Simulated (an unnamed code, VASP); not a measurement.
## One calculation of SiC, two programs

```
CELL_PARAMETERS angstrom
3.29815 0.00000 0.00000
-1.64907 2.85628 0.00000
0.00000 0.00000 4.99637
ATOMIC_POSITIONS crystal
Si 0.33333 0.66667 0.00176
Si 0.66667 0.33333 0.50176
C 0.33333 0.66667 0.38324
C 0.66667 0.33333 0.88324
```

Alike in both runs: functional LDA; k mesh 12 × 12 × 6; occupations gaussian, width 0.05 eV; no spin polarisation.

The unnamed code relaxed the structure, and its values are those at the end. VASP's run is a single point on that final structure, the one shown.

|  | VASP | unnamed code |
| --- | --- | --- |
| version | VASP 6.6.1 | unnamed code |
| potentials or method | VASP PAW LDA potentials, release 64 (Si, C), cutoff 520 eV | scalar-relativistic, plane waves, PAW |
| valence electrons in the cell | 16 | 16 |

|  | VASP | unnamed code | unnamed code less VASP |
| --- | --- | --- | --- |
| gap on the k mesh at the Fermi level (eV) | 1.69 | 1.70 | +0.013 |
| least direct gap on the mesh (eV) | 2.35 | 2.36 | +0.002 |
| pressure (GPa) | -24.5 | -24.8 | -0.34 |
| rms of the force components (eV/Å) | 0.003 | 0.000 | -0.0034 |

LDA's correlation is that of Perdew and Zunger in VASP and of Perdew and Wang (1992) in the unnamed code. The unnamed code's warnings: stress scf threshold loose.

Cost of the runs:

|  | unnamed code | VASP |
| --- | --- | --- |
| wall time | 48 s | not given |
| run on | 1 thread | 1 core |
| processor | Arm Neoverse N1 | Intel Xeon Platinum 8175M (Skylake/Cascade Lake) |
| launch command | `dft run input.yaml --threads 1 --pin off --max-ram 2048MiB --backend cpu --events-out ev --progress --plain --runs-dir out` | `mpirun -np 1 vasp_std > vasp.out` |

Each time is that of a single run on a shared host, so it is rough. The unnamed code's time covers its whole relaxation, of 5 steps. The unnamed code was a development build.
